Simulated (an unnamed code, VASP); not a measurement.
**NbWS4: VASP beside the unnamed code**

```xyz
6
Lattice="1.6315 0.9419 13.4030 -1.6315 0.9419 13.4030 0.0000 -1.8839 13.4030" Properties=species:S:1:pos:R:3 pbc="T T T"
Nb    0.0000    0.0000    0.0010
W     0.0000    0.0000   20.1019
S     0.0000    0.0000   35.0468
S     0.0000    0.0000   31.9628
S     0.0000    0.0000   15.0042
S     0.0000    0.0000   11.8036
```

Alike in both runs: functional PBE; k mesh 4 × 4 × 4; occupations gaussian, width 0.15 eV; no spin polarisation.

The unnamed code relaxed the structure, and its values are those at the end. VASP's run is a single point on that final structure, the one shown.

|  | VASP | unnamed code |
| --- | --- | --- |
| version | VASP 6.6.1 | unnamed code |
| potentials or method | VASP PAW PBE potentials, release 64 (Nb_sv, W_sv, S) | scalar-relativistic, plane waves, PAW |
| plane-wave cutoff (eV) | 520 | 420 |
| valence electrons in the cell | 51 | 51 |

The unnamed code gave:

* gap on the k mesh at the Fermi level (eV): none
* pressure (GPa): -0.1
* rms of the force components (eV/Å): 0.009

**Question.** What did VASP give for the same quantities?

**Answer.** gap on the k mesh at the Fermi level (eV): none; pressure (GPa): -0.2; rms of the force components (eV/Å): 0.010.

A gap of «none» marks a metal or a gap that the smearing closes.

The k mesh is coarse, so the values compare programs but aren't converged. Spin-orbit coupling is off throughout.

Time and hardware:

|  | VASP | unnamed code |
| --- | --- | --- |
| wall time | not given | 67 s |
| run on | 1 core | 1 thread |
| processor | AMD EPYC 9R45 (Zen 5) | Intel Xeon at 2.5 GHz (Skylake/Cascade Lake) |
| launch command | `mpirun -np 1 vasp_std > vasp.out` | `dft run input.yaml --threads 1 --pin off --max-ram 2560MiB --backend cpu --events-out ev --progress --plain --runs-dir out` |

Each time is that of a single run on a host shared with other jobs, which can slow it. The unnamed code's time covers its whole relaxation, of 5 steps. The unnamed code was a development build.
